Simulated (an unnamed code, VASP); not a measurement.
# One calculation of CO2, two programs

```
C O
1.0
     6.08568    0.00000    0.00000
     0.00000    6.08568    0.00000
     0.00000    0.00000    6.38631
C O
4 8
Cartesian
  0.0000 0.0000 0.0000
  3.0428 0.0000 3.1932
  3.0428 3.0428 0.0000
  0.0000 3.0428 3.1932
  0.6785 0.6785 0.7120
  2.3644 5.4072 3.9051
  3.7213 2.3644 5.6743
  5.4072 3.7213 2.4812
  5.4072 5.4072 5.6743
  3.7213 0.6785 2.4812
  2.3644 3.7213 0.7120
  0.6785 2.3644 3.9051
```

Alike in both runs: task single point; functional PBE; k mesh 4 × 4 × 4; occupations gaussian, width 0.05 eV; no spin polarisation.

|  | VASP | unnamed code |
| --- | --- | --- |
| version | VASP 6.6.1 | unnamed code |
| potentials or method | VASP PAW PBE potentials, release 64 (C, O) | scalar-relativistic, plane waves, PAW |
| plane-wave cutoff (eV) | 520 | 520 |
| valence electrons in the cell | 64 | 64 |

The unnamed code gave:

- gap on the k mesh at the Fermi level (eV): 6.41
- least direct gap on the mesh (eV): 6.41
- pressure (GPa): -5.1
- traceless stress, the component that is largest in VASP (GPa): -0.41
- rms of the force components (eV/Å): 1.099

Which values does VASP return?

gap on the k mesh at the Fermi level (eV): 6.39; least direct gap on the mesh (eV): 6.39; pressure (GPa): -4.2; traceless stress, the component that is largest in VASP (GPa): -0.34; rms of the force components (eV/Å): 0.848.

Atom by atom the forces differ by 0.251 eV/Å (rms over components). With one functional, cell and mesh, what is left measures potentials, basis and numerics.

Noted on VASP's run: the standard files for N, O and F lose accuracy on very short bonds.

How long it took:

|  | VASP | unnamed code |
| --- | --- | --- |
| wall time | not given | 4.6 s |
| run on | 1 core | 2 threads |
| processor | AMD EPYC 9R45 (Zen 5) | Intel Xeon 6975P-C (Granite Rapids) |
| launch command | `mpirun -np 1 vasp_std > vasp.out` | `dft run input.yaml --threads 2 --pin off --max-ram 4096MiB --backend cpu --events-out ev --progress --plain --runs-dir out` |

Each time is that of a single run on a shared host, so it is rough. A run may also have computed things that aren't shown. The unnamed code was a development build.
